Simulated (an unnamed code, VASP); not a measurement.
# Two plane-wave programs on HfS2

```
S Hf
1.0
     3.64125    0.00000    0.00000
    -1.82063    3.15342    0.00000
     0.00000    0.00000   23.98000
S Hf
2 1
Direct
  0.33333 0.66667 0.31456
  0.66667 0.33333 0.43492
  0.00000 0.00000 0.37476
```

Alike in both runs: task single point; functional PBE; k mesh 12 × 12 × 1; occupations gaussian, width 0.04 eV; no spin polarisation.

|  | VASP | unnamed code |
| --- | --- | --- |
| version | VASP 6.6.1 | unnamed code |
| potentials or method | VASP PAW PBE potentials, release 64 (S, Hf_pv) | scalar-relativistic, plane waves, PAW |
| plane-wave cutoff (eV) | 400 | 420 |
| valence electrons in the cell | 22 | 38 |

|  | VASP | unnamed code | unnamed code less VASP |
| --- | --- | --- | --- |
| gap on the k mesh at the Fermi level (eV) | 1.31 | 1.29 | -0.015 |
| least direct gap on the mesh (eV) | 2.09 | 2.07 | -0.019 |
| rms of the force components (eV/Å) | 0.015 | 0.045 | +0.0303 |

VASP's potentials hold 22 valence electrons a cell and the unnamed code's 38, so a difference there can come from the potentials and not from the codes. The unnamed code's warnings: xc potential rough in thin density.

Neither program's run includes spin-orbit coupling.

Time and hardware:

|  | VASP | unnamed code |
| --- | --- | --- |
| wall time | not given | 11 s |
| run on | 1 core | 2 threads |
| processor | AMD EPYC 7R13 | Intel Xeon Platinum 8175M (Skylake/Cascade Lake) |
| launch command | `mpirun -np 1 vasp_std > vasp.out` | `dft run input.yaml --threads 2 --pin off --max-ram 5120MiB --backend cpu --events-out ev --progress --plain --runs-dir out` |

Each time is that of a single run on a host shared with other jobs, which can slow it. A time includes anything else that the run computed. The unnamed code was a development build. These times show the scale of the cost.
